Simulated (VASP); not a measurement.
Input of a VASP 6.6.1 run:

POSCAR

```
CoSn3
1.0
    4.4935679012      0.0000000000      0.0000000000
    0.0000000000      4.4935679012      0.0000000000
    0.0000000000      0.0000000000      4.4935679012
Sn Co
3 1
Direct
    0.0000000000      0.5000000000      0.5000000000
    0.5000000000      0.0000000000      0.5000000000
    0.5000000000      0.5000000000      0.0000000000
    0.0000000000      0.0000000000      0.0000000000
```

Contents of INCAR.step1:

```
PREC = Accurate ; ENCUT = 520
ISMEAR = 0 ; SIGMA = 0.1
LREAL = F ; LASPH = T
NELM = 80 ; NBANDS = 34
GGA = PE ; ALGO = Normal
EDIFF = 1E-4 ; LWAVE = T
LCHARG = F
```

Contents of INCAR.step2:

```
PREC = Accurate ; ENCUT = 520
EDIFF = 1E-6 ; ISMEAR = 0
SIGMA = 0.1 ; LREAL = F
LASPH = T ; NELM = 80
ALGO = Normal ; ISIF = 2
LWAVE = F ; LCHARG = F
METAGGA = R2SCAN ; LMIXTAU = T
NBANDS = 34 ; ISTART = 1
```

Contents of KPOINTS:

```
Automatic mesh
0
Gamma
  10 10 10
```

Potentials or basis: VASP PAW PBE potentials, release 64 (Sn_d, Co).

Run with:

```sh
$ cat potpaw_PBE.64/Sn_d/POTCAR potpaw_PBE.64/Co/POTCAR > POTCAR
$ cp INCAR.step1 INCAR
$ mpirun -np 1 vasp_std > vasp.out
$ cp INCAR.step2 INCAR
$ mpirun -np 1 vasp_std > vasp.out
```

Task: What does it give for the pressure?

Result: -3.8 GPa.

Task: Estimate the band gap on the k mesh.

Result: Zero (an odd number of electrons rules out a gap without spin polarisation).

Caveat: the cell stands under tension; the PAW data sets were made with another functional, which shifts forces and pressure a little; spin-orbit coupling is left out, which moves the levels of the heavy elements; the run has no spin polarisation. Spin polarisation is off, so any magnetic state and its effect on volume and gap are missing.

Cost: the r2SCAN single point behind this (4 atoms in its input) took 7.1 min on one MPI rank of Intel Xeon Platinum 8259CL (Skylake/Cascade Lake). The host was shared with other jobs, which can slow a run.
